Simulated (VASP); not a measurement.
# NbP (I4_1md) in VASP: further runs

NbP is run at these levels: PBEsol, PBEsol+D3(BJ); tasks: single point.

Everything below comes from runs of VASP 6.6.1. Logs are shortened: lines on timing, memory, paths and dates and some standing lists are left out, and cuts for length are marked.

### Step 1. The cell of the first run

Symmetry: I4_1md, No. 109, tetragonal system. Conventional cell: a = 3.320 Å, b = 3.320 Å, c = 11.290 Å, α = 90.00°, β = 90.00°, γ = 90.00°. Within 3.4 Å of Nb (site symmetry 2mm) lie 6 P at 2.52 Å and 8 Nb at 3.27 to 3.32 Å. P (site symmetry 2mm) has 6 Nb at 2.52 Å and 8 P at 3.27 to 3.32 Å within 3.4 Å.

### Step 2. Single point, PBEsol

INCAR reads:

```
PREC = Accurate ; ENCUT = 520
EDIFF = 1E-7 ; ISMEAR = 0
SIGMA = 0.15 ; LREAL = False
LASPH = True ; NELM = 80
ALGO = Normal ; ISIF = 2
LWAVE = False ; LCHARG = False
GGA = PS ; NBANDS = 46
```

KPOINTS reads:

```
regular mesh
0
Gamma
  14 14 4
```

POSCAR reads:

```
NbP
1.0
   -3.3202500371      0.0000000000      0.0000000000
    0.0000000000     -3.3202500371      0.0000000000
    0.0000000000      0.0000000000     11.2903878865
Nb P
4 4
Direct
    0.0000000000      0.0000000000      0.7501874488
    0.5000000000      0.5000000000      0.2501874488
    0.5000000000      0.0000000000      0.5001874488
    0.0000000000      0.5000000000      0.0001874488
    1.0000000000      0.0000000000      0.3324411262
    0.5000000000      0.5000000000      0.8324411262
    1.0000000000      0.5000000000      0.5824411262
    0.5000000000      0.0000000000      0.0824411262
```

Potentials or basis: VASP PAW PBE potentials, release 64 (Nb_sv, P).

Run with:

```console
$ cat potpaw_PBE.64/Nb_sv/POTCAR potpaw_PBE.64/P/POTCAR > POTCAR
$ mpirun -np 1 vasp_std > vasp.out
```

OUTCAR:

```text
PREC = Accurate
   ENCUT = 520
   EDIFF = 1E-7
   ISMEAR = 0
   LREAL = False
   LASPH = True
   NELM = 80
   ISIF = 2
   GGA = PS

 ion  position               nearest neighbor table
   1  0.000  0.000  0.750-   7 2.52   7 2.52   6 2.52   6 2.52   6 2.52   6 2.52
   2  0.500  0.500  0.250-   8 2.52   8 2.52   5 2.52   5 2.52   5 2.52   5 2.52
   3  0.500  0.000  0.500-   5 2.52   5 2.52   7 2.52   7 2.52   7 2.52   7 2.52
   4  0.000  0.500  0.000-   6 2.52   6 2.52   8 2.52   8 2.52   8 2.52   8 2.52
   5  0.000  0.000  0.332-   3 2.52   3 2.52   2 2.52   2 2.52   2 2.52   2 2.52
   6  0.500  0.500  0.832-   4 2.52   4 2.52   1 2.52   1 2.52   1 2.52   1 2.52
   7  0.000  0.500  0.582-   1 2.52   1 2.52   3 2.52   3 2.52   3 2.52   3 2.52
   8  0.500  0.000  0.082-   2 2.52   2 2.52   4 2.52   4 2.52   4 2.52   4 2.52

  LATTYP: Found a simple tetragonal cell.
 ALAT       =     3.3202500371
 C/A-ratio  =     3.4004631460

  Lattice vectors:

 A1 = (  -3.3202500371,   0.0000000000,   0.0000000000)
 A2 = (   0.0000000000,  -3.3202500371,   0.0000000000)
 A3 = (   0.0000000000,   0.0000000000,  11.2903878865)

Analysis of symmetry for initial positions (statically):
=====================================================================
 Subroutine PRICEL returns following result:

  LATTYP: Found a body centered tetragonal cell.
 ALAT       =     3.3202500371
 C/A-ratio  =     3.4004631460

  Lattice vectors:

 A1 = (   1.6601250185,  -1.6601250186,   5.6451939433)
 A2 = (  -1.6601250186,   1.6601250186,   5.6451939432)
 A3 = (  -1.6601250185,  -1.6601250185,  -5.6451939433)

   2 primitive cells build up your supercell.

 Routine SETGRP: Setting up the symmetry group for a
 simple tetragonal supercell.

 Subroutine GETGRP returns: Found  8 space group operations
 (whereof  4 operations were pure point group operations)
 out of a pool of 16 trial point group operations.

The static configuration has the point symmetry C_2v.
 The point group associated with its full space group is C_4v.

Analysis of symmetry for dynamics (positions and initial velocities):
=====================================================================
 Subroutine PRICEL returns following result:

  LATTYP: Found a body centered tetragonal cell.
 ALAT       =     3.3202500371
 C/A-ratio  =     3.4004631460

  Lattice vectors:

 A1 = (   1.6601250185,  -1.6601250186,   5.6451939433)
 A2 = (  -1.6601250186,   1.6601250186,   5.6451939432)
 A3 = (  -1.6601250185,  -1.6601250185,  -5.6451939433)

   2 primitive cells build up your supercell.

 Routine SETGRP: Setting up the symmetry group for a
 simple tetragonal supercell.

 Subroutine GETGRP returns: Found  8 space group operations
 (whereof  4 operations were pure point group operations)
 out of a pool of 16 trial point group operations.

The dynamic configuration has the point symmetry C_2v.
 The point group associated with its full space group is C_4v.

 Subroutine INISYM returns: Found  8 space group operations
 (whereof  4 operations are pure point group operations),
 and found     2 'primitive' translations

----------------------------------------------------------------------------------------

                                     Primitive cell

  volume of cell :      62.2330

  direct lattice vectors                    reciprocal lattice vectors
     1.660125019 -1.660125019  5.645193943    -0.000000000 -0.301182137  0.088570916
    -1.660125019  1.660125019  5.645193943    -0.301182137  0.000000000  0.088570916
    -1.660125019 -1.660125019 -5.645193943    -0.301182137 -0.301182137 -0.000000000

  length of vectors
     6.113938568  6.113938568  6.113938568     0.313935482  0.313935482  0.425935862

  position of ions in fractional coordinates (direct lattice)
     0.750187449  0.750187449  1.000000000
     0.500187449  0.000187449  0.500000000
     0.332441126  0.332441126  1.000000000
     0.082441126  0.582441126  0.500000000

  ion indices of the primitive-cell ions
   primitive index   ion index
                 1           1
                 2           3
                 3           5
                 4           7

----------------------------------------------------------------------------------------

 KPOINTS: regular mesh

Automatic generation of k-mesh.
 Grid dimensions read from file:
 generate k-points for:   14   14    4

 Generating k-lattice:

  Cartesian coordinates                     Fractional coordinates (reciprocal lattice)
    -0.021513010  0.000000000  0.000000000     0.071428571  0.000000000  0.000000000
     0.000000000 -0.021513010  0.000000000     0.000000000  0.071428571  0.000000000
     0.000000000  0.000000000  0.022142729     0.000000000  0.000000000  0.250000000

  Length of vectors
     0.021513010  0.021513010  0.022142729

  Shift w.r.t. Gamma in fractional coordinates (k-lattice)
     0.000000000  0.000000000  0.000000000

 Subroutine IBZKPT returns following result:
 ===========================================

 Found    108 irreducible k-points:

 Following reciprocal coordinates:
            Coordinates               Weight
  0.000000  0.000000  0.000000      1.000000
  0.071429  0.000000  0.000000      4.000000
  0.142857  0.000000  0.000000      4.000000
  0.214286  0.000000  0.000000      4.000000
  0.285714  0.000000  0.000000      4.000000
  0.357143  0.000000  0.000000      4.000000
[... 16 lines left out ...]
  0.285714  0.214286  0.000000      8.000000
  0.357143  0.214286  0.000000      8.000000
 [... further k-points ...]
   k-points           NKPTS =    108   k-points in BZ     NKDIM =    108   number of bands    NBANDS=     46
   number of dos      NEDOS =    301   number of ions     NIONS =      8
   total plane-waves  NPLWV =  65856
   dimension x,y,z NGX =    28 NGY =   28 NGZ =   84
   dimension x,y,z NGXF=    56 NGYF=   56 NGZF=  168
   ions per type =               4   4
   NGX,Y,Z   is equivalent  to a cutoff of  14.02, 14.02, 12.37 a.u.
   NGXF,Y,Z  is equivalent  to a cutoff of  28.04, 28.04, 24.74 a.u.
 SYSTEM =  unknown system
   PREC   = accura    normal or accurate (medium, high low for compatibility)
   ISTART =      0    job   : 0-new  1-cont  2-samecut
   ICHARG =      2    charge: 1-file 2-atom 10-const
   ISPIN  =      1    spin polarized calculation?
   LNONCOLLINEAR =      F non collinear calculations
   LSORBIT =      F    spin-orbit coupling
   LASPH  =      T    aspherical Exc in radial PAW
   ENCUT  =  520.0 eV  38.22 Ry    6.18 a.u.   6.17  6.17 20.99*2*pi/ulx,y,z
   NELM   =     80;   NELMIN=  2; NELMDL= -5     # of ELM steps
   EDIFF  = 0.1E-06   stopping-criterion for ELM
   LREAL  =      F    real-space projection
   EDIFFG = 0.1E-05   stopping-criterion for IOM
   NSW    =      0    number of steps for IOM
   IBRION =     -1    ionic relax: 0-MD 1-quasi-New 2-CG
   NFREE  =      0    steps in history (QN), initial steepest desc. (CG)
   ISIF   =      2    stress and relaxation
   ISYM   =      2    0-nonsym 1-usesym 2-fastsym
   POTIM  = 0.5000    time-step for ionic-motion
   TEBEG  =    0.0;   TEEND  =   0.0 temperature during run
   PSTRESS=    0.0 pullay stress
   NELECT =      72.0000    total number of electrons
   NUPDOWN=      -1.0000    fix difference up-down
   EMIN   =  10.00;   EMAX   =-10.00  energy-range for DOS
   EFERMI =   0.00;   METHOD = LEGACY
   ISMEAR =     0;   SIGMA  =   0.15  broadening in eV -4-tet -1-fermi 0-gaus
   EFERMI_NEDOS =   21; number of points for ismear=-14 and -15
   IALGO  =     38    algorithm
   IMIX   =      4    mixing-type and parameters
     AMIX     =   0.40;   BMIX     =  1.00
     AMIX_MAG =   1.60;   BMIX_MAG =  1.00
  volume/ion in A,a.u.               =      15.56       104.99
  Fermi-wavevector in a.u.,A,eV,Ry     =   1.364066  2.577712 25.316050  1.860677
  Thomas-Fermi vector in A             =   2.490415
   LORBIT       =      0    0 simple, 1 ext, 2 COOP (PROOUT), +10 PAW based schemes
   GGA     = PS    functional components
   LHFCALC =     F    Hartree Fock is set to
   AEXX    =    0.0000 exact exchange contribution
   IVDW    =     0    specifies the selected vdW correction
   LEPSILON=     F    determine dielectric tensor
   LRPA    =     F    only Hartree local field effects (RPA)
 non-spin polarized calculation
 Gauss-broadening in eV      SIGMA  =   0.15
  energy-cutoff  :      520.00
  volume of cell :      124.47
 maximum number of plane-waves:      3416
 NGX is ok and might be reduce to    28

 number of electron      71.9999997 magnetization

 Free energy of the ion-electron system (eV)
  ---------------------------------------------------
  ext. energy  EPLUGINS =         0.00000000
  ---------------------------------------------------
  free energy    TOTEN  =       -75.68262655 eV

  energy without entropy =      -75.66973226  energy(sigma->0) =      -75.67617941

 E-fermi :  10.9169     XC(G=0): -12.2681

 val. band max:       10.9026892184   @ k =   0.5000   0.0000   0.2500
 cond. band min:      10.9194212575   @ k =   0.3571   0.0000   0.5000
 fundamental gap:      0.0167320390
 Fermi energy:        10.9169390839

 k-point     1 :       0.0000    0.0000    0.0000
  band No.  band energies     occupation
      1     -43.8199      2.00000
      2     -43.7971      2.00000
      3     -43.7971      2.00000
      4     -43.7742      2.00000
      5     -20.1639      2.00000
      6     -19.9435      2.00000
[... 38 lines left out ...]
     45      14.1828      0.00000
     46      14.4745      0.00000

 k-point     2 :       0.0714    0.0000    0.0000
  band No.  band energies     occupation
      1     -43.8186      2.00000
      2     -43.7964      2.00000
      3     -43.7958      2.00000
      4     -43.7735      2.00000
      5     -20.1598      2.00000
      6     -19.9702      2.00000
[... 38 lines left out ...]
     45      14.3867      0.00000
     46      14.6066      0.00000

 k-point     3 :       0.1429    0.0000    0.0000
  band No.  band energies     occupation
      1     -43.8149      2.00000
      2     -43.7944      2.00000
      3     -43.7923      2.00000
      4     -43.7716      2.00000
      5     -20.1489      2.00000
      6     -20.0187      2.00000
[... 1018 lines left out ...]
     45      14.8379      0.00000
     46      15.0466      0.00000

 k-point    24 :       0.3571    0.2143    0.0000
  band No.  band energies     occupation
      1     -43.7869      2.00000
      2     -43.7772      2.00000
      3     -43.7696      2.00000
      4     -43.7597      2.00000
      5     -20.1866      2.00000
      6     -20.1828      2.00000
[... 38 lines left out ...]
     45      14.6731      0.00000
     46      14.9425      0.00000

 [... further k-points ...]
[... 5 lines left out ...]
  --------------------------------------------------------------------------------------
  -------------------------------------------------------------------------------------
  Total       -0.1777043     -0.1777043     -0.1730422      0.0000000      0.0000000      0.0000000
  in kB       -2.2874838     -2.2874838     -2.2274719      0.0000000      0.0000000      0.0000000
  external PRESSURE =      -2.2674798 kB  Pullay stress =       0.0000000 kB

 VOLUME and BASIS-vectors are now :
 -----------------------------------------------------------------------------
  energy-cutoff  :      520.00
  volume of cell :      124.47
      direct lattice vectors                 reciprocal lattice vectors
    -3.320250037  0.000000000  0.000000000    -0.301182137  0.000000000  0.000000000
     0.000000000 -3.320250037  0.000000000     0.000000000 -0.301182137  0.000000000
     0.000000000  0.000000000 11.290387886     0.000000000  0.000000000  0.088570916

 POSITION                                       TOTAL-FORCE (eV/Angst)
 -----------------------------------------------------------------------------------
      0.00000      0.00000      8.46991        -0.000000     -0.000000     -0.003882
     -1.66013     -1.66013      2.82471        -0.000000      0.000000     -0.003882
     -1.66013      0.00000      5.64731         0.000000     -0.000000     -0.003882
      0.00000     -1.66013      0.00212        -0.000000     -0.000000     -0.003882
      0.00000      0.00000      3.75339        -0.000000     -0.000000      0.003882
     -1.66013     -1.66013      9.39858        -0.000000      0.000000      0.003882
      0.00000     -1.66013      6.57599        -0.000000     -0.000000      0.003882
     -1.66013      0.00000      0.93079         0.000000     -0.000000      0.003882
 -----------------------------------------------------------------------------------
    total drift:                                0.000000      0.000000      0.000057

  FREE ENERGIE OF THE ION-ELECTRON SYSTEM (eV)
  ---------------------------------------------------
  free  energy   TOTEN  =       -75.6826265500 eV

  energy  without entropy=      -75.6697322646  energy(sigma->0) =      -75.67617941
```

Wall time 4.9 min (1 thread of Intel Xeon 6975P-C (Granite Rapids), shared host); peak memory 0.57 GiB.

What came out:

```yaml
Free_energy: -75.6826 eV
Pressure: -0.2 GPa
Largest_force: 0.004 eV/Å
Band_gap_on_the_k_mesh: zero (bands 36 and 37 overlap by 0.09 eV)
```

Forces on the atoms (eV/Å):
```
Nb   0.000  0.000 -0.004
Nb   0.000  0.000 -0.004
Nb   0.000  0.000 -0.004
Nb   0.000  0.000 -0.004
P    0.000  0.000  0.004
P    0.000  0.000  0.004
P    0.000  0.000  0.004
P    0.000  0.000  0.004
```

Levels at points of the mesh, in eV from the Fermi level:
| k point | band 33 | band 34 | band 35 | band 36 | band 37 | band 38 | band 39 | band 40 |
| --- | --- | --- | --- | --- | --- | --- | --- | --- |
| (0.00, 0.00, 0.00) | -1.37 | -1.37 | -0.49 | -0.49 | 0.83 | 1.21 | 1.21 | 1.66 |
| (0.50, 0.00, 0.00) | -1.53 | -1.53 | -0.08 | -0.08 | 0.01 | 0.01 | 1.57 | 1.57 |
| (0.50, 0.50, 0.00) | -0.45 | -0.45 | -0.45 | -0.45 | 3.09 | 3.09 | 3.09 | 3.09 |
| (0.00, 0.00, 0.50) | -0.89 | -0.89 | -0.89 | -0.89 | 0.93 | 0.93 | 1.52 | 1.52 |
| (0.50, 0.00, 0.50) | -1.57 | -1.57 | -0.07 | -0.07 | 0.05 | 0.05 | 1.36 | 1.36 |
| (0.50, 0.50, 0.50) | -0.43 | -0.43 | -0.43 | -0.43 | 3.11 | 3.11 | 3.11 | 3.11 |

Caveat: the PAW data sets were made with another functional, which shifts forces and pressure a little.

### Step 3. Single point, PBEsol+D3(BJ)

INCAR reads:

```
ALGO = Normal
EDIFF = 1E-6
ENCUT = 520
GGA = PS
ISIF = 2
ISMEAR = 0
IVDW = 12
LASPH = T
LCHARG = T
LELF = T
LREAL = F
LVHAR = T
LWAVE = F
NBANDS = 46
NELM = 60
PREC = Accurate
SIGMA = 0.15
```

KPOINTS reads:

```
k-points
0
Gamma
  14 14 4
```

POSCAR is that of step 2.

Potentials or basis: VASP PAW PBE potentials, release 64 (Nb_sv, P).

Run with:

```console
$ cat potpaw_PBE.64/Nb_sv/POTCAR potpaw_PBE.64/P/POTCAR > POTCAR
$ mpirun -np 1 vasp_std > vasp.out
```

Wall time 5.6 min (1 thread of Intel Xeon 6975P-C (Granite Rapids), shared host); peak memory 0.56 GiB.

Results (log left out):

```yaml
Free_energy: -80.4342 eV
Pressure: -6.5 GPa
Largest_force: 0.004 eV/Å
Band_gap_on_the_k_mesh: zero (bands 36 and 37 overlap by 0.09 eV)
Dispersion_energy_per_atom: -0.594 eV
```

Forces on the atoms (eV/Å):
```
Nb   0.000  0.000 -0.004
Nb   0.000  0.000 -0.004
Nb   0.000  0.000 -0.004
Nb   0.000  0.000 -0.004
P    0.000  0.000  0.004
P    0.000  0.000  0.004
P    0.000  0.000  0.004
P    0.000  0.000  0.004
```

Levels at points of the mesh, in eV from the Fermi level:
| k point | band 32 | band 33 | band 34 | band 35 | band 36 | band 37 | band 38 | band 39 | band 40 | band 41 |
| --- | --- | --- | --- | --- | --- | --- | --- | --- | --- | --- |
| (0.00, 0.00, 0.00) | -1.76 | -1.37 | -1.37 | -0.49 | -0.49 | 0.83 | 1.21 | 1.21 | 1.66 | 2.44 |
| (0.50, 0.00, 0.00) | -2.01 | -1.53 | -1.53 | -0.08 | -0.08 | 0.01 | 0.01 | 1.57 | 1.57 | 2.58 |
| (0.50, 0.50, 0.00) | -2.85 | -0.45 | -0.45 | -0.45 | -0.45 | 3.09 | 3.09 | 3.09 | 3.09 | 3.22 |
| (0.00, 0.00, 0.50) | -2.15 | -0.89 | -0.89 | -0.89 | -0.89 | 0.93 | 0.93 | 1.52 | 1.52 | 2.83 |
| (0.50, 0.00, 0.50) | -1.87 | -1.57 | -1.57 | -0.07 | -0.07 | 0.05 | 0.05 | 1.36 | 1.36 | 2.58 |
| (0.50, 0.50, 0.50) | -2.91 | -0.43 | -0.43 | -0.43 | -0.43 | 3.11 | 3.11 | 3.11 | 3.11 | 3.20 |

Caveat: the cell stands under tension; the PAW data sets were made with another functional, which shifts forces and pressure a little.

[end of part 1 of 2]

The gap in the log of VASP goes by the Fermi energy; the results here count the filled bands.